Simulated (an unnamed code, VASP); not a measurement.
# TiSe: VASP beside the unnamed code

Contents of INCAR:

```
SYSTEM = TiSe
  PREC = Accurate
  ENCUT = 520
  EDIFF = 1E-6
  ISMEAR = 0
  SIGMA = 0.05
  LREAL = .False.
  LASPH = .True.
  NELM = 150
  ALGO = Normal
  ISIF = 2
  LWAVE = .False.
  LCHARG = .True.
  ISPIN = 2
  MAGMOM = 0.79 0
  LORBIT = 11
  LMAXMIX = 4
  GGA = PS
  LELF = .True.
  LVHAR = .True.
  NBANDS = 20
```

File KPOINTS:

```
Automatic mesh
0
Gamma
  10 10 10
  0 0 0
```

Contents of POSCAR:

```
TiSe
1.0
    0.0142528861      2.8505772220      2.8505772220
    2.8648301081      0.0000000000      2.8648301081
    2.8505772220      2.8505772220      0.0142528861
Ti Se
1 1
Direct
    0.0000000000      0.0000000000      0.0000000000
    0.2500000000      0.2500000000      0.2500000000
```

Input for the unnamed code:

```yaml
crystal:
  lattice:
    - [0.0142528861, 2.850577222, 2.850577222]
    - [2.8648301081, 0.0, 2.8648301081]
    - [2.850577222, 2.850577222, 0.0142528861]
  atoms:
    - { symbol: Ti, position: [0.0, 0.0, 0.0], spin: 0.79 }
    - { symbol: Se, position: [0.25, 0.25, 0.25] }
basis:
  ecutwfc: 420
  ecutrho_ratio: 4
kpoints:
  mp_grid: { grid: [10, 10, 10] }
hamiltonian:
  xc: pbesol
scf:
  occupations: { method: gaussian, width: 0.05 }
output:
  forces: true
  stress: true
  eigenvalues: true
  populations: true
magnetization:
  spin_polarized: true
```

Change from the starting cell: strain e5 = +0.01, atoms carried along.

Alike in both runs: task single point; functional PBEsol; k mesh 10 × 10 × 10; occupations gaussian, width 0.05 eV; collinear spin.

|  | VASP | unnamed code |
| --- | --- | --- |
| version | VASP 6.6.1 | unnamed code |
| potentials or method | VASP PAW PBE potentials, release 64 (Ti_sv, Se), cutoff 520 eV | scalar-relativistic, plane waves, PAW |
| valence electrons in the cell | 18 | 28 |

|  | VASP | unnamed code | unnamed code less VASP |
| --- | --- | --- | --- |
| gap on the k mesh at the Fermi level (eV) | none | none | - |
| pressure (GPa) | 0.2 | 0.0 | -0.16 |
| traceless stress, the component that is largest in VASP (GPa) | -0.56 | -0.55 | +0.004 |
| rms of the force components (eV/Å) | 0.080 | 0.080 | -0.0006 |
| net moment per atom (μB) | 0.48 | 0.48 | -0.001 |
| size of the moment on the site where the two differ most (μB) | 0.79 | 0.72 | -0.073 |

VASP's potentials were made for PBE, not for PBEsol. Site moments also hang on the region over which each program counts them. Atom by atom the forces differ by 0.001 eV/Å (rms over components). A gap of «none» marks a metal or a gap that the smearing closes. With one functional, cell and mesh, what is left measures potentials, basis and numerics. VASP's potentials hold 18 valence electrons a cell and the unnamed code's 28, so a difference there can come from the potentials and not from the codes.
